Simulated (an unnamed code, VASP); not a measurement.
One calculation of CoO, two programs

Contents of INCAR:

```
ALGO = Normal ; EDIFF = 1E-6
ENCUT = 700 ; GGA = PE
GGA_COMPAT = False ; ISIF = 2
ISMEAR = 0 ; ISPIN = 2
LASPH = True ; LCHARG = False
LDAU = True ; LDAUJ = 0 0
LDAUL = 2 -1 ; LDAUPRINT = 1
LDAUTYPE = 2 ; LDAUU = 3.32 0
LMAXMIX = 4 ; LORBIT = 11
LREAL = False ; LWAVE = False
MAGMOM = 3 0 ; NBANDS = 22
NELM = 200 ; PREC = Accurate
SIGMA = 0.02
```

File KPOINTS:

```
k-points
0
Gamma
  10 10 10
```

File POSCAR:

```
CoO
1.0
    2.6612513074      0.0000000000      0.0000000000
    0.0000000000      2.6612513074      0.0000000000
    0.0000000000      0.0000000000      2.6612513074
Co O
1 1
Direct
    0.0000000000      0.0000000000      0.0000000000
    0.5000000000      0.5000000000      0.5000000000
```

Input for the unnamed code:

```yaml
crystal:
  lattice:
    - [2.6612513074, 0.0, 0.0]
    - [0.0, 2.6612513074, 0.0]
    - [0.0, 0.0, 2.6612513074]
  atoms:
    - { symbol: Co, position: [0.0, 0.0, 0.0], spin: 3.0 }
    - { symbol: O, position: [0.5, 0.5, 0.5] }
basis:
  ecutwfc: 420
kpoints:
  mp_grid: { grid: [10, 10, 10] }
hamiltonian:
  xc: pbe
  hubbard: { sites: [{ species: Co, l: d, u_eff: 3.32 }] }
scf:
  occupations: { method: gaussian, width: 0.02 }
output:
  forces: true
  stress: true
  eigenvalues: true
  populations: true
magnetization:
  spin_polarized: true
```

Alike in both runs: task single point; functional PBE; k mesh 10 × 10 × 10; occupations gaussian, width 0.02 eV; collinear spin; Hubbard terms Co d U = 3.32 eV.

|  | VASP | unnamed code |
| --- | --- | --- |
| version | VASP 6.6.1 | unnamed code |
| potentials or method | VASP PAW PBE potentials, release 64 (Co_sv, O) | scalar-relativistic, plane waves, PAW |
| plane-wave cutoff (eV) | 700 | 420 |
| valence electrons in the cell | 23 | 23 |

The unnamed code gave:

* gap on the k mesh at the Fermi level (eV): 0.87
* least direct gap on the mesh (eV): 1.63
* pressure (GPa): 0.0
* net moment per atom (μB): 1.50
* size of the moment on the site where the two differ most (μB): 0.29

Problem. Which values does VASP return?

Solution. gap on the k mesh at the Fermi level (eV): 0.94; least direct gap on the mesh (eV): 1.77; pressure (GPa): -2.8; net moment per atom (μB): 1.50; size of the moment on the site where the two differ most (μB): 0.26.

Site moments also hang on the region over which each program counts them. The programs project onto different local orbitals, so the same U acts differently, and such runs can settle in different states.

Time and hardware:

|  | unnamed code | VASP |
| --- | --- | --- |
| wall time | 3.6 s | not given |
| run on | 1 thread | 1 core |
| processor | AMD EPYC 9R45 (Zen 5) | AMD EPYC 9R45 (Zen 5) |
| launch command | `dft run input.yaml --threads 1 --pin off --max-ram 2560MiB --backend cpu --events-out ev --progress --plain --runs-dir out` | `mpirun -np 1 vasp_std > vasp.out` |

Each time is that of a single run on a shared host, so it is rough. A time includes anything else that the run computed. The unnamed code was a development build.
